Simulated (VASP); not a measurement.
# Mg33O32 (a cell with a defect) in VASP: single point with PBEsol

Aim: the single point of Mg33O32 (a cell with a defect) with PBEsol.

Everything below comes from runs of VASP 6.6.1. Logs are shortened: lines on timing, memory, paths and dates and some standing lists are left out, and cuts for length are marked.

### 1 The cell of the first run

The cell holds a defect, 65 atoms: a = 8.429 Å, b = 8.429 Å, c = 8.429 Å, α = 90.00°, β = 90.00°, γ = 90.00°.

### 2 Single point, PBEsol

Contents of INCAR:

```
ALGO = Normal
EDIFF = 1E-6
ENCUT = 520
GGA = PS
ISIF = 2
ISMEAR = -1
ISYM = 0
LASPH = True
LCHARG = False
LREAL = Auto
LWAVE = False
NBANDS = 167
NELECT = 256.0
NELM = 100
PREC = Accurate
SIGMA = 0.05
```

Contents of KPOINTS:

```
Automatic mesh
0
Gamma
  1 1 1
  0.25 0.25 0.25
```

Contents of POSCAR:

```
Mg33O32
1.0
    8.4288080000      0.0000000000      0.0000000000
    0.0000000000      8.4288080000      0.0000000000
    0.0000000000      0.0000000000      8.4288080000
O Mg
32 33
Direct
    0.2500000000      0.0000000000      0.0000000000
    0.2500000000      0.0000000000      0.5000000000
    0.2500000000      0.5000000000      0.0000000000
    0.2500000000      0.5000000000      0.5000000000
    0.7500000000      0.0000000000      0.0000000000
    0.7500000000      0.0000000000      0.5000000000
    0.7500000000      0.5000000000      0.0000000000
    0.7500000000      0.5000000000      0.5000000000
    0.0000000000      0.2500000000      0.0000000000
    0.0000000000      0.2500000000      0.5000000000
    0.0000000000      0.7500000000      0.0000000000
    0.0000000000      0.7500000000      0.5000000000
    0.5000000000      0.2500000000      0.0000000000
    0.5000000000      0.2500000000      0.5000000000
    0.5000000000      0.7500000000      0.0000000000
    0.5000000000      0.7500000000      0.5000000000
    0.0000000000      0.0000000000      0.2500000000
    0.0000000000      0.0000000000      0.7500000000
    0.0000000000      0.5000000000      0.2500000000
    0.0000000000      0.5000000000      0.7500000000
    0.5000000000      0.0000000000      0.2500000000
    0.5000000000      0.0000000000      0.7500000000
    0.5000000000      0.5000000000      0.2500000000
    0.5000000000      0.5000000000      0.7500000000
    0.2500000000      0.2500000000      0.2500000000
    0.2500000000      0.2500000000      0.7500000000
    0.2500000000      0.7500000000      0.2500000000
    0.2500000000      0.7500000000      0.7500000000
    0.7500000000      0.2500000000      0.2500000000
    0.7500000000      0.2500000000      0.7500000000
    0.7500000000      0.7500000000      0.2500000000
    0.7500000000      0.7500000000      0.7500000000
    0.0000000000      0.0000000000      0.0000000000
    0.0000000000      0.0000000000      0.5000000000
    0.0000000000      0.5000000000      0.0000000000
    0.0000000000      0.5000000000      0.5000000000
    0.5000000000      0.0000000000      0.0000000000
    0.5000000000      0.0000000000      0.5000000000
    0.5000000000      0.5000000000      0.0000000000
    0.5000000000      0.5000000000      0.5000000000
    0.2500000000      0.2500000000      0.0000000000
    0.2500000000      0.2500000000      0.5000000000
    0.2500000000      0.7500000000      0.0000000000
    0.2500000000      0.7500000000      0.5000000000
    0.7500000000      0.2500000000      0.0000000000
    0.7500000000      0.2500000000      0.5000000000
    0.7500000000      0.7500000000      0.0000000000
    0.7500000000      0.7500000000      0.5000000000
    0.2500000000      0.0000000000      0.2500000000
    0.2500000000      0.0000000000      0.7500000000
    0.2500000000      0.5000000000      0.2500000000
    0.2500000000      0.5000000000      0.7500000000
    0.7500000000      0.0000000000      0.2500000000
    0.7500000000      0.0000000000      0.7500000000
    0.7500000000      0.5000000000      0.2500000000
    0.7500000000      0.5000000000      0.7500000000
    0.0000000000      0.2500000000      0.2500000000
    0.0000000000      0.2500000000      0.7500000000
    0.0000000000      0.7500000000      0.2500000000
    0.0000000000      0.7500000000      0.7500000000
    0.5000000000      0.2500000000      0.2500000000
    0.5000000000      0.2500000000      0.7500000000
    0.5000000000      0.7500000000      0.2500000000
    0.5000000000      0.7500000000      0.7500000000
    0.3750000000      0.3750000000      0.3750000000
```

Potentials or basis: VASP PAW PBE potentials, release 64 (O, Mg).

On the command line:

```
cat potpaw_PBE.64/O/POTCAR potpaw_PBE.64/Mg/POTCAR > POTCAR
mpirun -np 1 vasp_std > vasp.out
```

OUTCAR:

```text
EDIFF = 1E-6
   ENCUT = 520
   GGA = PS
   ISIF = 2
   ISMEAR = -1
   ISYM = 0
   LASPH = True
   LREAL = Auto
   NELECT = 256.0
   NELM = 100
   PREC = Accurate

 ion  position               nearest neighbor table
   1  0.250  0.000  0.000-  33 2.11  37 2.11  41 2.11  43 2.11  49 2.11  50 2.11
   2  0.250  0.000  0.500-  34 2.11  38 2.11  42 2.11  44 2.11  49 2.11  50 2.11
   3  0.250  0.500  0.000-  35 2.11  39 2.11  41 2.11  43 2.11  51 2.11  52 2.11
   4  0.250  0.500  0.500-  65 1.82  40 2.11  42 2.11  44 2.11  51 2.11  52 2.11  36 2.11
   5  0.750  0.000  0.000-  33 2.11  37 2.11  45 2.11  47 2.11  53 2.11  54 2.11
   6  0.750  0.000  0.500-  34 2.11  38 2.11  46 2.11  48 2.11  53 2.11  54 2.11
   7  0.750  0.500  0.000-  35 2.11  39 2.11  45 2.11  47 2.11  55 2.11  56 2.11
   8  0.750  0.500  0.500-  36 2.11  40 2.11  46 2.11  48 2.11  55 2.11  56 2.11
   9  0.000  0.250  0.000-  33 2.11  35 2.11  41 2.11  45 2.11  57 2.11  58 2.11
  10  0.000  0.250  0.500-  34 2.11  36 2.11  42 2.11  46 2.11  57 2.11  58 2.11
  11  0.000  0.750  0.000-  33 2.11  35 2.11  43 2.11  47 2.11  59 2.11  60 2.11
  12  0.000  0.750  0.500-  34 2.11  36 2.11  44 2.11  48 2.11  59 2.11  60 2.11
  13  0.500  0.250  0.000-  37 2.11  39 2.11  41 2.11  45 2.11  61 2.11  62 2.11
  14  0.500  0.250  0.500-  65 1.82  40 2.11  42 2.11  46 2.11  61 2.11  62 2.11  38 2.11
  15  0.500  0.750  0.000-  37 2.11  39 2.11  43 2.11  47 2.11  63 2.11  64 2.11
  16  0.500  0.750  0.500-  38 2.11  40 2.11  44 2.11  48 2.11  63 2.11  64 2.11
  17  0.000  0.000  0.250-  33 2.11  34 2.11  49 2.11  53 2.11  57 2.11  59 2.11
[... 69 lines left out ...]
  60  0.000  0.750  0.750-  11 2.11  12 2.11  18 2.11  20 2.11  28 2.11  32 2.11  33 2.98  34 2.98
                            35 2.98  36 2.98  43 2.98  44 2.98  47 2.98  48 2.98  50 2.98  52 2.98
  61  0.500  0.250  0.250-  65 1.82  14 2.11  21 2.11  23 2.11  25 2.11  29 2.11  13 2.11  38 2.98
                            39 2.98  40 2.98  41 2.98  42 2.98  45 2.98  46 2.98  49 2.98  51 2.98
  62  0.500  0.250  0.750-  13 2.11  14 2.11  22 2.11  24 2.11  26 2.11  30 2.11  37 2.98  38 2.98
                            39 2.98  40 2.98  41 2.98  42 2.98  45 2.98  46 2.98  50 2.98  52 2.98
  63  0.500  0.750  0.250-  15 2.11  16 2.11  21 2.11  23 2.11  27 2.11  31 2.11  37 2.98  38 2.98
                            39 2.98  40 2.98  43 2.98  44 2.98  47 2.98  48 2.98  49 2.98  51 2.98
  64  0.500  0.750  0.750-  15 2.11  16 2.11  22 2.11  24 2.11  28 2.11  32 2.11  37 2.98  38 2.98
                            39 2.98  40 2.98  43 2.98  44 2.98  47 2.98  48 2.98  50 2.98  52 2.98
  65  0.375  0.375  0.375-   4 1.82  14 1.82  23 1.82  25 1.82  40 1.82  42 1.82  51 1.82  61 1.82
                            41 3.49  52 3.49  39 3.49  62 3.49  49 3.49  36 3.49  38 3.49  55 3.49

 -----------------------------------------------------------------------------
|                                                                             |
|           W    W    AA    RRRRR   N    N  II  N    N   GGGG   !!!           |
|           W    W   A  A   R    R  NN   N  II  NN   N  G    G  !!!           |
|           W    W  A    A  R    R  N N  N  II  N N  N  G       !!!           |
|           W WW W  AAAAAA  RRRRR   N  N N  II  N  N N  G  GGG   !            |
|           WW  WW  A    A  R   R   N   NN  II  N   NN  G    G                |
[... 232 lines left out ...]
  Fermi-wavevector in a.u.,A,eV,Ry     =   1.233262  2.330527 20.693577  1.520935
  Thomas-Fermi vector in A             =   2.367999
   LORBIT       =      0    0 simple, 1 ext, 2 COOP (PROOUT), +10 PAW based schemes
   GGA     = PS    functional components
   LHFCALC =     F    Hartree Fock is set to
   AEXX    =    0.0000 exact exchange contribution
   IVDW    =     0    specifies the selected vdW correction
   LEPSILON=     F    determine dielectric tensor
   LRPA    =     F    only Hartree local field effects (RPA)
 non-spin polarized calculation
  energy-cutoff  :      520.00
  volume of cell :      598.82
 maximum number of plane-waves:     16125
 NGX is ok and might be reduce to    64

 number of electron     255.9999895 magnetization

 Free energy of the ion-electron system (eV)
  ---------------------------------------------------
  ext. energy  EPLUGINS =         0.00000000
  ---------------------------------------------------
  free energy    TOTEN  =      -399.65818429 eV

  energy without entropy =     -399.65818429  energy(sigma->0) =     -399.65818429

 E-fermi :   4.6864     XC(G=0): -11.3328

 val. band max:        3.3945766300   @ k =  -0.2500  -0.2500   0.2500
 cond. band min:       8.2695305795   @ k =  -0.2500   0.2500   0.2500
 fundamental gap:      4.8749539495
 Fermi energy:         4.6863762548

 k-point     1 :       0.2500    0.2500    0.2500
  band No.  band energies     occupation
      1     -16.1081      2.00000
      2     -15.5393      2.00000
      3     -15.5390      2.00000
      4     -15.5390      2.00000
      5     -13.4018      2.00000
      6     -13.1664      2.00000
[... 561 lines left out ...]
    139      11.4281      0.00000
    140      11.6131      0.00000
 [bands above 140 left out]

------------------------ aborting loop because EDIFF is reached ----------------------------------------

  FORCE on cell =-STRESS in cart. coord.  units (eV):
  Direction    XX          YY          ZZ          XY          YZ          ZX
  --------------------------------------------------------------------------------------
  -------------------------------------------------------------------------------------
  Total        4.3490414      4.3490333      4.3490428     -0.0000152      0.0000231     -0.0000264
  in kB       11.6360516     11.6360301     11.6360555     -0.0000405      0.0000619     -0.0000707
  external PRESSURE =      11.6360457 kB  Pullay stress =       0.0000000 kB

 VOLUME and BASIS-vectors are now :
 -----------------------------------------------------------------------------
  energy-cutoff  :      520.00
  volume of cell :      598.82
      direct lattice vectors                 reciprocal lattice vectors
     8.428808000  0.000000000  0.000000000     0.118640738  0.000000000  0.000000000
     0.000000000  8.428808000  0.000000000     0.000000000  0.118640738  0.000000000
     0.000000000  0.000000000  8.428808000     0.000000000  0.000000000  0.118640738

 POSITION                                       TOTAL-FORCE (eV/Angst)
 -----------------------------------------------------------------------------------
      2.10720      0.00000      0.00000         0.134463      0.357073      0.357066
      2.10720      0.00000      4.21440         0.380942      0.716799     -0.380937
      2.10720      4.21440      0.00000         0.380945     -0.380946      0.716803
      2.10720      4.21440      4.21440         0.925637     -0.925640     -0.925632
      6.32161      0.00000      0.00000        -0.134146      0.134145      0.134142
      6.32161      0.00000      4.21440        -0.357064      0.357072     -0.134457
[... 57 lines left out ...]
      4.21440      6.32161      6.32161         0.162986      0.183677      0.183674
      3.16080      3.16080      3.16080         0.000013     -0.000013     -0.000005
 -----------------------------------------------------------------------------------
    total drift:                                0.000008     -0.000072     -0.000024

  FREE ENERGIE OF THE ION-ELECTRON SYSTEM (eV)
  ---------------------------------------------------
  free  energy   TOTEN  =      -399.6581842889 eV

  energy  without entropy=     -399.6581842889  energy(sigma->0) =     -399.65818429
```

It took 20 min on 1 thread of Intel Xeon Platinum 8259CL at 2.50GHz (Skylake/Cascade Lake), shared host; peak memory 0.69 GiB.

Results:

| Item | Value |
| --- | --- |
| Free energy | -399.6582 eV |
| Largest force | 10.659 eV/Å |

Forces on the atoms (eV/Å):
```
O    0.134  0.357  0.357
O    0.381  0.717 -0.381
O    0.381 -0.381  0.717
O    0.926 -0.926 -0.926
O   -0.134  0.134  0.134
O   -0.357  0.357 -0.134
O   -0.357 -0.134  0.357
O   -0.717 -0.381 -0.381
O    0.357  0.134  0.357
O    0.717  0.381 -0.381
O    0.134 -0.134  0.134
O    0.357 -0.357 -0.134
O   -0.381  0.381  0.717
O   -0.926  0.926 -0.926
O   -0.134 -0.357  0.357
O   -0.381 -0.717 -0.381
O    0.357  0.357  0.134
O    0.134  0.134 -0.134
O    0.717 -0.381  0.381
O    0.357 -0.134 -0.357
O   -0.381  0.717  0.381
O   -0.134  0.357 -0.357
O   -0.926 -0.926  0.926
O   -0.381 -0.381 -0.717
O    0.926  0.926  0.926
O    0.381  0.381 -0.717
O    0.381 -0.717  0.381
O    0.134 -0.357 -0.357
O   -0.717  0.381  0.381
O   -0.357  0.134 -0.357
O   -0.357 -0.357  0.134
O   -0.134 -0.134 -0.134
Mg  -0.162 -0.162 -0.162
Mg  -0.184 -0.184  0.163
Mg  -0.184  0.163 -0.184
Mg  -1.122  0.217  0.217
Mg   0.163 -0.184 -0.184
Mg   0.217 -1.122  0.217
Mg   0.217  0.217 -1.122
Mg   6.154  6.154  6.154
Mg  -0.217 -0.217 -1.122
Mg  -6.154 -6.154  6.154
Mg  -0.163  0.184 -0.184
Mg  -0.217  1.122  0.217
Mg   0.184 -0.163 -0.184
Mg   1.122 -0.217  0.217
Mg   0.162  0.162 -0.162
Mg   0.184  0.184  0.163
Mg  -0.217 -1.122 -0.217
Mg  -0.163 -0.184  0.184
Mg  -6.154  6.154 -6.154
Mg  -0.217  0.217  1.122
Mg   0.184 -0.184 -0.163
Mg   0.162 -0.162  0.162
Mg   1.122  0.217 -0.217
Mg   0.184  0.163  0.184
Mg  -1.122 -0.217 -0.217
Mg  -0.184 -0.163  0.184
Mg  -0.184  0.184 -0.163
Mg  -0.162  0.162  0.162
Mg   6.154 -6.154 -6.154
Mg   0.217 -0.217  1.122
Mg   0.217  1.122 -0.217
Mg   0.163  0.184  0.184
Mg   0.000  0.000  0.000
```

Levels at points of the mesh, in eV from the Fermi level:
```tsv
k point	band 125	band 126	band 127	band 128	band 129	band 130	band 131	band 132
(0.25, 0.25, 0.25)	-1.52	-1.52	-1.29	-1.29	3.58	4.91	5.26	5.26
```

Caveat: the cell carries a net charge on a neutralising background, which shifts energy and pressure; the cell is charged against a uniform background, so pressure and absolute levels hang on convention; atoms lie so close that the PAW spheres overlap strongly, which falsifies energies and pressures; the PAW data sets were made with another functional, which shifts forces and pressure a little.
